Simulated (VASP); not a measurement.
Input of a VASP 6.6.1 run:

INCAR

```
SYSTEM = TiO2
PREC = Accurate
ENCUT = 600
EDIFF = 1E-6
ISMEAR = 0
SIGMA = 0.02
LREAL = .False.
LASPH = .True.
NELM = 120
ALGO = Normal
ISIF = 2
LWAVE = .False.
LCHARG = .True.
GGA = PS
LELF = .True.
LVHAR = .True.
NBANDS = 33
GGA_COMPAT = .False.
```

File KPOINTS:

```
Automatic mesh
0
Gamma
  8 8 6
  0 0 0
```

POSCAR

```
TiO2
1.0
    2.6654997667     -2.6656060762     -0.0197445573
    2.6654997667      2.6656060762     -0.0197445573
   -2.6290814307      0.0000000000      4.7958991699
Ti O
2 4
Direct
    0.1250416581      0.8749583419      0.2500000000
    0.8749583419      0.1250416581      0.7500000000
    0.3324826810      0.0826425608      0.6650351435
    0.6675173190      0.9173574392      0.3349648565
    0.9173574392      0.6675173190      0.8349648565
    0.0826425608      0.3324826810      0.1650351435
```

Potentials or basis: VASP PAW PBE potentials, release 64 (Ti_sv, O).

Launch:

```bash
$ cat potpaw_PBE.64/Ti_sv/POTCAR potpaw_PBE.64/O/POTCAR > POTCAR
$ mpirun -np 1 vasp_std > vasp.out
```

Question: Estimate the pressure.

Answer: 0.5 GPa.

Question: Predict the band gap on the k mesh.

Answer: 2.13 eV (least direct gap 2.43 eV).

Question: Estimate the largest force.

Answer: 0.019 eV/Å.

Forces on the atoms (eV/Å):
```
Ti   0.000  0.000  0.000
Ti   0.000  0.000  0.000
O    0.000  0.000  0.019
O    0.000  0.000 -0.019
O    0.000  0.000 -0.019
O    0.000  0.000  0.019
```

Caveat: the PAW data sets were made with another functional, which shifts forces and pressure a little. A k mesh can miss the band edges.

The PBEsol single point behind this (6 atoms in its input) took 6.6 min of wall time on one MPI rank of virtual AMD Turin. The host was shared with other jobs.
